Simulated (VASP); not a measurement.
# Al2Si (F-43m) in VASP: notebook

Runs on Al2Si. Level: PBE. Tasks: single point.

Everything below comes from runs of VASP 6.6.1. Logs are shortened: lines on timing, memory, paths and dates and some standing lists are left out, and cuts for length are marked.

## Step 1: The cell of the first run

The structure is cubic, space group F-43m (No. 216). Conventional cell: a = 6.109 Å, b = 6.109 Å, c = 6.109 Å, α = 90.00°, β = 90.00°, γ = 90.00°. Within 3.5 Å of Al (site symmetry -43m) lie 4 Al at 2.65 Å and 6 Si at 3.05 Å. Al (site symmetry -43m) has 4 Si at 2.65 Å and 4 Al at 2.65 Å within 3.5 Å. Within 3.5 Å of Si (site symmetry -43m) lie 10 Al at 2.65 to 3.05 Å.

The cell was generated, and may not be a known phase.

## Step 2: Single point, PBE

File INCAR:

```
ALGO     = Normal         # electronic algorithm
EDIFF    = 1E-6           # SCF threshold, eV
ENCUT    = 500            # plane-wave cutoff, eV
GGA      = PE             # functional
GGA_COMPAT= F            
ISIF     = 2              # what is computed and relaxed
ISMEAR   = 0              # smearing method
LASPH    = T              # aspherical terms in the spheres
LCHARG   = T              # write CHGCAR
LELF     = T              # ELF
LREAL    = F              # projectors in reciprocal space
LVHAR    = T            
LWAVE    = F              # write WAVECAR
NBANDS   = 12             # bands
NELM     = 120            # most SCF steps
PREC     = Accurate       # precision mode
SIGMA    = 0.1            # smearing width, eV
```

File KPOINTS:

```
k-points
0
Gamma
  6 6 6
```

File POSCAR:

```
Al2Si
1.0
    0.0000000000      3.0546816910      3.0546816910
    3.0546816910      0.0000000000      3.0546816910
    3.0546816910      3.0546816910      0.0000000000
Al Si
2 1
Direct
    0.2500000000      0.2500000000      0.2500000000
    0.5000000000      0.5000000000      0.5000000000
    0.7500000000      0.7500000000      0.7500000000
```

Potentials or basis: VASP PAW PBE potentials, release 64 (Al, Si).

The run is started by

```sh
cat potpaw_PBE.64/Al/POTCAR potpaw_PBE.64/Si/POTCAR > POTCAR
mpirun -np 1 vasp_std > vasp.out
```

OUTCAR:

```text
EDIFF = 1E-6
   ENCUT = 500
   GGA = PE
   ISIF = 2
   ISMEAR = 0
   LASPH = T
   LREAL = F
   NELM = 120
   PREC = Accurate

 ion  position               nearest neighbor table
   1  0.250  0.250  0.250-   2 2.65   2 2.65   2 2.65   2 2.65   3 3.05   3 3.05   3 3.05   3 3.05
                             3 3.05   3 3.05
   2  0.500  0.500  0.500-   1 2.65   1 2.65   1 2.65   1 2.65   3 2.65   3 2.65   3 2.65   3 2.65

   3  0.750  0.750  0.750-   2 2.65   2 2.65   2 2.65   2 2.65   1 3.05   1 3.05   1 3.05   1 3.05
                             1 3.05   1 3.05

  LATTYP: Found a face centered cubic cell.
 ALAT       =     6.1093633820

  Lattice vectors:

 A1 = (   0.0000000000,   3.0546816910,   3.0546816910)
 A2 = (   3.0546816910,   0.0000000000,   3.0546816910)
 A3 = (   3.0546816910,   3.0546816910,   0.0000000000)

Analysis of symmetry for initial positions (statically):
=====================================================================
 Subroutine PRICEL returns:
 Original cell was already a primitive cell.

 Routine SETGRP: Setting up the symmetry group for a
 face centered cubic supercell.

 Subroutine GETGRP returns: Found 24 space group operations
 (whereof 24 operations were pure point group operations)
 out of a pool of 48 trial point group operations.

The static configuration has the point symmetry T_d .

Analysis of symmetry for dynamics (positions and initial velocities):
=====================================================================
 Subroutine PRICEL returns:
 Original cell was already a primitive cell.

 Routine SETGRP: Setting up the symmetry group for a
 face centered cubic supercell.

 Subroutine GETGRP returns: Found 24 space group operations
 (whereof 24 operations were pure point group operations)
 out of a pool of 48 trial point group operations.

The dynamic configuration has the point symmetry T_d .

 Subroutine INISYM returns: Found 24 space group operations
 (whereof 24 operations are pure point group operations),
 and found     1 'primitive' translations

----------------------------------------------------------------------------------------

                                     Primitive cell

  volume of cell :      57.0070

  direct lattice vectors                    reciprocal lattice vectors
     0.000000000  3.054681691  3.054681691    -0.163683176  0.163683176  0.163683176
     3.054681691  0.000000000  3.054681691     0.163683176 -0.163683176  0.163683176
     3.054681691  3.054681691  0.000000000     0.163683176  0.163683176 -0.163683176

  length of vectors
     4.319972276  4.319972276  4.319972276     0.283507577  0.283507577  0.283507577

  position of ions in fractional coordinates (direct lattice)
     0.250000000  0.250000000  0.250000000
     0.500000000  0.500000000  0.500000000
     0.750000000  0.750000000  0.750000000

  ion indices of the primitive-cell ions
   primitive index   ion index
                 1           1
                 2           2
                 3           3

----------------------------------------------------------------------------------------

 KPOINTS: k-points

Automatic generation of k-mesh.
 Grid dimensions read from file:
 generate k-points for:    6    6    6

 Generating k-lattice:

  Cartesian coordinates                     Fractional coordinates (reciprocal lattice)
    -0.027280529  0.027280529  0.027280529     0.166666667  0.000000000  0.000000000
     0.027280529 -0.027280529  0.027280529     0.000000000  0.166666667  0.000000000
     0.027280529  0.027280529 -0.027280529     0.000000000  0.000000000  0.166666667

  Length of vectors
     0.047251263  0.047251263  0.047251263

  Shift w.r.t. Gamma in fractional coordinates (k-lattice)
     0.000000000  0.000000000  0.000000000

 Subroutine IBZKPT returns following result:
 ===========================================

 Found     16 irreducible k-points:

 Following reciprocal coordinates:
            Coordinates               Weight
  0.000000  0.000000  0.000000      1.000000
  0.166667  0.000000  0.000000      8.000000
  0.333333  0.000000  0.000000      8.000000
  0.500000  0.000000  0.000000      4.000000
  0.166667  0.166667  0.000000      6.000000
  0.333333  0.166667  0.000000     24.000000
[... 8 lines left out ...]
 -0.333333  0.333333  0.166667     24.000000
 -0.333333  0.500000  0.166667     12.000000
   k-points           NKPTS =     16   k-points in BZ     NKDIM =     16   number of bands    NBANDS=     12
   number of dos      NEDOS =    301   number of ions     NIONS =      3
   total plane-waves  NPLWV =  32768
   dimension x,y,z NGX =    32 NGY =   32 NGZ =   32
   dimension x,y,z NGXF=    64 NGYF=   64 NGZF=   64
   ions per type =               2   1
   NGX,Y,Z   is equivalent  to a cutoff of  12.31, 12.31, 12.31 a.u.
   NGXF,Y,Z  is equivalent  to a cutoff of  24.63, 24.63, 24.63 a.u.
 SYSTEM =  unknown system
   PREC   = accura    normal or accurate (medium, high low for compatibility)
   ISTART =      0    job   : 0-new  1-cont  2-samecut
   ICHARG =      2    charge: 1-file 2-atom 10-const
   ISPIN  =      1    spin polarized calculation?
   LNONCOLLINEAR =      F non collinear calculations
   LSORBIT =      F    spin-orbit coupling
   LASPH  =      T    aspherical Exc in radial PAW
   ENCUT  =  500.0 eV  36.75 Ry    6.06 a.u.   7.88  7.88  7.88*2*pi/ulx,y,z
   NELM   =    120;   NELMIN=  2; NELMDL= -5     # of ELM steps
   EDIFF  = 0.1E-05   stopping-criterion for ELM
   LREAL  =      F    real-space projection
   EDIFFG = 0.1E-04   stopping-criterion for IOM
   NSW    =      0    number of steps for IOM
   IBRION =     -1    ionic relax: 0-MD 1-quasi-New 2-CG
   NFREE  =      0    steps in history (QN), initial steepest desc. (CG)
   ISIF   =      2    stress and relaxation
   ISYM   =      2    0-nonsym 1-usesym 2-fastsym
   POTIM  = 0.5000    time-step for ionic-motion
   TEBEG  =    0.0;   TEEND  =   0.0 temperature during run
   PSTRESS=    0.0 pullay stress
   NELECT =      10.0000    total number of electrons
   NUPDOWN=      -1.0000    fix difference up-down
   EMIN   =  10.00;   EMAX   =-10.00  energy-range for DOS
   EFERMI =   0.00;   METHOD = LEGACY
   ISMEAR =     0;   SIGMA  =   0.10  broadening in eV -4-tet -1-fermi 0-gaus
   EFERMI_NEDOS =   21; number of points for ismear=-14 and -15
   IALGO  =     38    algorithm
   IMIX   =      4    mixing-type and parameters
     AMIX     =   0.40;   BMIX     =  1.00
     AMIX_MAG =   1.60;   BMIX_MAG =  1.00
  volume/ion in A,a.u.               =      19.00       128.23
  Fermi-wavevector in a.u.,A,eV,Ry     =   0.916429  1.731800 11.426748  0.839842
  Thomas-Fermi vector in A             =   2.041284
   LORBIT       =      0    0 simple, 1 ext, 2 COOP (PROOUT), +10 PAW based schemes
   GGA     = PE    functional components
   LHFCALC =     F    Hartree Fock is set to
   AEXX    =    0.0000 exact exchange contribution
   IVDW    =     0    specifies the selected vdW correction
   LEPSILON=     F    determine dielectric tensor
   LRPA    =     F    only Hartree local field effects (RPA)
 non-spin polarized calculation
 Gauss-broadening in eV      SIGMA  =   0.10
  energy-cutoff  :      500.00
  volume of cell :       57.01
 maximum number of plane-waves:      1464
   NGX = 15   NGY = 15   NGZ = 15

 number of electron      10.0000000 magnetization

 Free energy of the ion-electron system (eV)
  ---------------------------------------------------
  ext. energy  EPLUGINS =         0.00000000
  ---------------------------------------------------
  free energy    TOTEN  =       -12.08276045 eV

  energy without entropy =      -12.07449679  energy(sigma->0) =      -12.07862862

 E-fermi :   6.7082     XC(G=0):  -9.6380

 val. band max:        6.6579603509   @ k =  -0.3333   0.3333   0.1667
 cond. band min:       6.7795082385   @ k =  -0.1667   0.1667   0.0000
 fundamental gap:      0.1215478876
 Fermi energy:         6.7081857892

 k-point     1 :       0.0000    0.0000    0.0000
  band No.  band energies     occupation
      1      -4.6206      2.00000
      2       5.5862      2.00000
      3       5.5862      2.00000
      4       5.5862      2.00000
      5       5.7812      2.00000
      6       7.0965      0.00000
      7       7.0965      0.00000
      8       7.0965      0.00000
      9      10.6766      0.00000
     10      11.1713      0.00000
     11      11.1713      0.00000
     12      11.3556      0.00000

 k-point     2 :       0.1667    0.0000    0.0000
  band No.  band energies     occupation
      1      -4.3150      2.00000
      2       3.0377      2.00000
      3       5.2363      2.00000
      4       5.2363      2.00000
      5       6.1674      2.00000
      6       7.4117      0.00000
      7       7.4117      0.00000
      8       8.4254      0.00000
      9       9.9730      0.00000
     10       9.9730      0.00000
     11      10.9558      0.00000
     12      12.2688      0.00000

 k-point     3 :       0.3333    0.0000    0.0000
  band No.  band energies     occupation
      1      -3.4293      2.00000
      2       0.5189      2.00000
      3       4.8916      2.00000
      4       4.8916      2.00000
      5       5.7442      2.00000
      6       6.9684      0.00023
      7       6.9684      0.00023
      8       8.9560      0.00000
      9      11.1099      0.00000
     10      11.1099      0.00000
     11      11.8851      0.00000
     12      15.6843      0.00000
[... 166 lines left out ...]
 k-point    15 :      -0.3333    0.3333    0.1667
  band No.  band energies     occupation
      1      -1.7667      2.00000
      2      -0.3743      2.00000
      3       1.4232      2.00000
      4       2.7214      2.00000
      5       6.6580      1.52248
      6       6.9797      0.00012
      7      10.0301      0.00000
      8      10.1747      0.00000
      9      10.6632      0.00000
     10      12.5397      0.00000
     11      14.5789      0.00000
     12      14.6504      0.00000

 k-point    16 :      -0.3333    0.5000    0.1667
  band No.  band energies     occupation
      1      -1.4369      2.00000
      2      -0.0879      2.00000
      3       0.9186      2.00000
      4       2.2099      2.00000
      5       5.4882      2.00000
      6       7.8400      0.00000
      7       8.9542      0.00000
      8      11.1850      0.00000
      9      12.1963      0.00000
     10      14.0377      0.00000
     11      14.7921      0.00000
     12      14.9121      0.00000

------------------------ aborting loop because EDIFF is reached ----------------------------------------

  FORCE on cell =-STRESS in cart. coord.  units (eV):
  Direction    XX          YY          ZZ          XY          YZ          ZX
  --------------------------------------------------------------------------------------
  -------------------------------------------------------------------------------------
  Total        0.0174480      0.0174480      0.0174480      0.0000000      0.0000000      0.0000000
  in kB        0.4903740      0.4903740      0.4903740      0.0000000      0.0000000      0.0000000
  external PRESSURE =       0.4903740 kB  Pullay stress =       0.0000000 kB

 VOLUME and BASIS-vectors are now :
 -----------------------------------------------------------------------------
  energy-cutoff  :      500.00
  volume of cell :       57.01
      direct lattice vectors                 reciprocal lattice vectors
     0.000000000  3.054681691  3.054681691    -0.163683176  0.163683176  0.163683176
     3.054681691  0.000000000  3.054681691     0.163683176 -0.163683176  0.163683176
     3.054681691  3.054681691  0.000000000     0.163683176  0.163683176 -0.163683176

 POSITION                                       TOTAL-FORCE (eV/Angst)
 -----------------------------------------------------------------------------------
      1.52734      1.52734      1.52734        -0.000000     -0.000000     -0.000000
      3.05468      3.05468      3.05468         0.000000      0.000000      0.000000
      4.58202      4.58202      4.58202        -0.000000     -0.000000     -0.000000
 -----------------------------------------------------------------------------------
    total drift:                                0.000000      0.000000      0.000000

  FREE ENERGIE OF THE ION-ELECTRON SYSTEM (eV)
  ---------------------------------------------------
  free  energy   TOTEN  =       -12.0827604529 eV

  energy  without entropy=      -12.0744967942  energy(sigma->0) =      -12.07862862
```

Run time: 6.8 s. Hardware: 1 thread of Intel Xeon (Emerald Rapids), shared host; peak memory 0.17 GiB.

What came out:

| Item | Value |
| --- | --- |
| Free energy | -12.0828 eV |
| Pressure | 0.0 GPa |
| Band gap on the k mesh | zero (bands 5 and 6 overlap by 0.66 eV) |

## Step 3: Single point, PBE

This run uses another cell than the first one, of 18.76 Å³/atom.

File INCAR:

```
PREC = Accurate ; ENCUT = 500
EDIFF = 1E-6 ; ISMEAR = 0
SIGMA = 0.1 ; LREAL = F
LASPH = T ; NELM = 120
ALGO = Normal ; ISIF = 2
LWAVE = F ; LCHARG = F
GGA = PE ; NBANDS = 12
GGA_COMPAT = F
```

File KPOINTS:

```
regular mesh
0
Gamma
  6 6 6
```

File POSCAR:

```
Al2Si
1.0
    0.0000000000      3.0418338200      3.0418338200
    3.0418338200      0.0000000000      3.0418338200
    3.0418338200      3.0418338200      0.0000000000
Al Si
2 1
Direct
    0.2500000000      0.2500000000      0.2500000000
    0.5000000000      0.5000000000      0.5000000000
    0.7500000000      0.7500000000      0.7500000000
```

Potentials or basis: VASP PAW PBE potentials, release 64 (Al, Si).

The run is started by

```sh
cat potpaw_PBE.64/Al/POTCAR potpaw_PBE.64/Si/POTCAR > POTCAR
mpirun -np 1 vasp_std > vasp.out
```

Run time: 11 s. Hardware: 1 thread of Intel Xeon 8481C, shared host; peak memory 0.17 GiB.

It converged, with:

| Quantity | Value |
| --- | --- |
| Free energy | -12.0807 eV |
| Pressure | 0.9 GPa |
| Band gap on the k mesh | zero (bands 5 and 6 overlap by 0.70 eV) |

Levels at points of the mesh, in eV from the Fermi level:
```csv
k point,band 1,band 2,band 3,band 4,band 5,band 6,band 7,band 8,band 9,band 10
"(0.00, 0.00, 0.00)",-11.42,-1.14,-1.14,-1.14,-0.85,0.38,0.38,0.38,4.06,4.45
"(0.50, 0.00, 0.00)",-9.23,-7.79,-1.93,-1.93,-1.09,-0.12,-0.12,2.09,6.80,6.80
"(0.50, 0.50, 0.00)",-8.41,-7.03,-4.19,-3.83,-3.83,-0.62,5.33,5.33,7.35,7.73
```

The gap in the log of VASP goes by the Fermi energy; the results here count the filled bands.